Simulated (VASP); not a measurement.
Here is a VASP 6.6.1 calculation.

The input INCAR:

```
  PREC = Accurate
  ENCUT = 520
  EDIFF = 1E-6
  ISMEAR = 0
  SIGMA = 0.15
  LREAL = F
  LASPH = T
  NELM = 100
  ALGO = Normal
  ISIF = 2
  LWAVE = F
  LCHARG = F
  NBANDS = 18
```

The input KPOINTS:

```
regular mesh
0
Gamma
  16 16 16
```

File POSCAR:

```
GaIr
1.0
    3.0040000000      0.0000000000      0.0000000000
    0.0000000000      3.0040000000      0.0000000000
    0.0000000000      0.0000000000      3.0040000000
Ga Ir
1 1
Direct
    0.0000000000      0.0000000000      0.0000000000
    0.5000000000      0.3002663116      0.3002663116
```

Potentials or basis: VASP PAW LDA potentials, release 64 (Ga_d, Ir).

Launch:

```bash
$ cat potpaw_LDA.64/Ga_d/POTCAR potpaw_LDA.64/Ir/POTCAR > POTCAR
$ mpirun -np 1 vasp_std > vasp.out
```

(1) What does it give for the largest force?

(2) Predict the band gap on the k mesh.

## Answers

(1) 15.395 eV/Å.

(2) zero (bands 11 and 12 overlap by 1.36 eV).

Caveat: the cell differs from its parent crystal (atom 2 (Ir) moved by (-0.600, -0.600) A along y and z); spin-orbit coupling is left out, which moves the levels of the heavy elements; forces of over 1 eV/Å act on the atoms, so gaps and moduli don't describe the material at rest.

Time and hardware: the LDA single point behind this (2 atoms in its input) needed 65 s of wall time on one MPI rank of Intel Xeon 6975P-C (Granite Rapids). The host was shared with other jobs, which can slow a run.
